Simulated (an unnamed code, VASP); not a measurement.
**MgSe in VASP and in the unnamed code**

```
Mg Se
1.0
     4.10000    0.00000    0.00000
     0.00000    5.79828    0.00000
     0.00000    0.00000    4.27808
Mg Se
2 2
Direct
  0.00000 0.00000 0.00000
  0.50000 0.50000 0.49999
  0.50000 0.25000 0.00000
  0.00000 0.75000 0.49999
```

Alike in both runs: task single point; functional PBEsol; k mesh 4 × 4 × 4; occupations gaussian, width 0.1 eV; no spin polarisation.

|  | VASP | unnamed code |
| --- | --- | --- |
| version | VASP 6.6.1 | unnamed code |
| potentials or method | VASP PAW PBE potentials, release 64 (Mg, Se), cutoff 600 eV | scalar-relativistic, plane waves, PAW |
| valence electrons in the cell | 16 | 52 |

VASP gave:

* gap on the k mesh at the Fermi level (eV): 2.58
* least direct gap on the mesh (eV): 2.58
* pressure (GPa): 1.6
* rms of the force components (eV/Å): 0.164

Estimate the unnamed code's values.

gap on the k mesh at the Fermi level (eV): 2.57; least direct gap on the mesh (eV): 2.57; pressure (GPa): 1.6; rms of the force components (eV/Å): 0.162.

VASP's potentials were made for PBE, not for PBEsol, and the unnamed code warns of the same on its side. The functional is the same, so the differences come from potentials, cutoffs and numerics. VASP's potentials hold 16 valence electrons a cell and the unnamed code's 52, so a difference there can come from the potentials and not from the codes. The unnamed code's warnings: structure snapped to symmetry.

Time and hardware:

|  | VASP | unnamed code |
| --- | --- | --- |
| wall time | not given | 1.1 s |
| run on | 1 core | 4 threads |
| processor | Intel Xeon 6975P-C (Granite Rapids) | Intel Xeon 6975P-C (Granite Rapids) |
| launch command | `mpirun -np 1 vasp_std > vasp.out` | `dft run input.yaml --threads 4 --pin off --max-ram 10240MiB --backend cpu --events-out ev --progress --plain --runs-dir out` |

Each run was timed once on a shared host, so it is rough. A time includes anything else that the run computed. The unnamed code was a development build.
